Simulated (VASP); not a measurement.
Write the native input for VASP 6.6.1 that does the following.

```yaml
Task: single point
Functional: PBE
Dispersion: D3(BJ)
Potentials_or_basis: VASP PAW PBE potentials, release 64 (Al, Bi_d, H)
Cutoff: 400 eV
k_mesh: 6 × 6 × 1
Occupations: gaussian, width 0.1 eV
Spin: no spin polarisation
Dipole_correction: yes
Further_INCAR_settings: ALGO = Normal; EDIFF = 1e-06; NBANDS = 18; NELMDL = -8
```

The structure of AlBiH2 lies in POSCAR:

```
AlBiH2
1.0
    4.5714168047      0.0000000000      0.0000000000
   -2.2857084024      3.9589630842      0.0000000000
    0.0000000000      0.0000000000     32.0000000000
Al Bi H
1 1 2
Direct
    0.3333333333      0.6666666667      0.5120848365
    0.6666666667      0.3333333333      0.4867098655
    0.3333333333      0.6666666667      0.5619186230
    0.6666666667      0.3333333333      0.4308491749
```

One way to write it, as run:

INCAR

```
SYSTEM = AlBiH2
  ALGO = Normal
  DIPOL = 0.5 0.5 0.498
  EDIFF = 1E-6
  ENCUT = 400
  GGA = PE
  GGA_COMPAT = .False.
  IDIPOL = 3
  ISIF = 2
  ISMEAR = 0
  IVDW = 12
  LASPH = .True.
  LCHARG = .False.
  LDIPOL = .True.
  LREAL = .False.
  LWAVE = .False.
  NBANDS = 18
  NELM = 120
  NELMDL = -8
  PREC = Accurate
  SIGMA = 0.1
```

KPOINTS

```
k-points
0
Gamma
  6 6 1
  0 0 0
```

Potentials or basis: VASP PAW PBE potentials, release 64 (Al, Bi_d, H).

The run is started by

```console
$ cat potpaw_PBE.64/Al/POTCAR potpaw_PBE.64/Bi_d/POTCAR potpaw_PBE.64/H/POTCAR > POTCAR
$ mpirun -np 1 vasp_std > vasp.out
```

It gave:

* Largest force: 0.008 eV/Å
* Band gap on the k mesh: 1.11 eV
* Dispersion energy per atom: -0.086 eV

Caveat: spin-orbit coupling is left out, which moves the levels of the heavy elements.

Run time: 120 s on 1 thread of Intel Xeon 8481C, with other jobs on the host, peak memory 0.47 GiB.
